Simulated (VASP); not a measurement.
**CuNiSO: single point with r2SCAN**

CuNiSO:

```xyz
8
Lattice="3.8572 0.0000 0.0000 0.0000 3.8572 0.0000 0.0000 0.0000 8.7249" Properties=species:S:1:pos:R:3 pbc="T T T"
Cu    2.8929    0.9643    4.3625
Cu    0.9643    2.8929    4.3625
S     0.9643    0.9643    3.0031
S     2.8929    2.8929    5.7218
Ni    0.9643    2.8929    0.0000
Ni    2.8929    0.9643    0.0000
O     0.9643    0.9643    8.0758
O     2.8929    2.8929    0.6491
```

```yaml
Program: VASP 6.6.1
Task: single point
Functional: r2SCAN
Potentials_or_basis: VASP PAW PBE potentials, release 64 (Cu, S, Ni, O)
Cutoff: 520 eV
k_mesh: 5 × 5 × 2
Occupations: methfessel-paxton, width 0.0169 eV
Spin: no spin polarisation
```

The pressure is -12.6 GPa and the largest force is 2.334 eV/Å. The band gap on the k mesh is zero (band 33 reaches 3.51 eV, above the bottom of band 34 at 2.55 eV).

Forces in eV/Å, atoms in the order of the input:
```
Cu   0.000  0.000  0.000
Cu   0.000  0.000  0.000
S    0.000  0.000  0.883
S    0.000  0.000 -0.883
Ni   0.000  0.000  0.000
Ni   0.000  0.000  0.000
O    0.000  0.000  2.334
O    0.000  0.000 -2.334
```

Stress tensor (GPa, compression positive):
```
-14.31   0.00   0.00
  0.00 -14.31   0.00
  0.00   0.00  -9.15
```

Levels at points of the mesh, in eV from the Fermi level:
| k point | band 29 | band 30 | band 31 | band 32 | band 33 | band 34 | band 35 | band 36 | band 37 | band 38 |
| --- | --- | --- | --- | --- | --- | --- | --- | --- | --- | --- |
| (0.00, 0.00, 0.00) | -0.65 | -0.20 | 0.00 | 0.00 | 0.04 | 0.49 | 0.68 | 0.68 | 2.65 | 4.80 |
| (0.00, 0.00, 0.50) | -0.68 | -0.68 | 0.01 | 0.01 | 0.35 | 0.36 | 0.69 | 0.69 | 3.70 | 4.01 |

Wall time 6.6 min on 1 thread of Intel(R) Xeon(R) Platinum 8375C CPU @ 2.90GHz (Ice Lake), with other jobs on the host, peak memory 0.29 GiB.

Caveat: the k points lie up to 0.36 Å⁻¹ apart; the PAW data sets were made with another functional, which shifts forces and pressure a little; the run has no spin polarisation; semilocal functionals often make such compounds metallic where correlation or magnetic order opens a gap, which also shifts bond lengths. With open d or f shells a metallic result of r2SCAN can be an artefact of self-interaction; +U or a hybrid may open a gap.
